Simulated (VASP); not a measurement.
A run of VASP 6.6.1 is set up as follows.

Contents of INCAR:

```
  PREC = Accurate
  ENCUT = 520
  EDIFF = 1E-6
  ISMEAR = 0
  SIGMA = 0.15
  LREAL = False
  LASPH = True
  NELM = 80
  ALGO = Fast
  ISIF = 2
  LWAVE = False
  LCHARG = False
  GGA = PS
  NBANDS = 13
```

Contents of KPOINTS:

```
regular mesh
0
Gamma
  18 18 18
```

Contents of POSCAR:

```
Pb
1.0
   -1.9177542385      1.9177542385      2.1095296623
    1.9177542385     -1.9177542385      2.1095296623
    1.9177542385      1.9177542385     -2.1095296623
Pb
1
Direct
    0.0000000000      0.0000000000      0.0000000000
```

Potentials or basis: VASP PAW PBE potentials, release 64 (Pb_d).

The run is started by

```sh
$ cat potpaw_PBE.64/Pb_d/POTCAR > POTCAR
$ mpirun -np 1 vasp_std > vasp.out
```

Question: Estimate the band gap on the k mesh.

Answer: Zero (bands 7 and 8 overlap by 9.10 eV).

Question: Predict the pressure.

Answer: -1.5 GPa.

Stress tensor (GPa, compression positive):
```
-1.95  0.00  0.00
 0.00 -1.95  0.00
 0.00  0.00 -0.62
```

Caveat: the PAW data sets were made with another functional, which shifts forces and pressure a little; spin-orbit coupling is left out, which moves the levels of the heavy elements.

Run time: the PBEsol single point behind this took 81 s (wall time) on one MPI rank of Intel Xeon 6975P-C (Granite Rapids). The host was shared with other jobs.
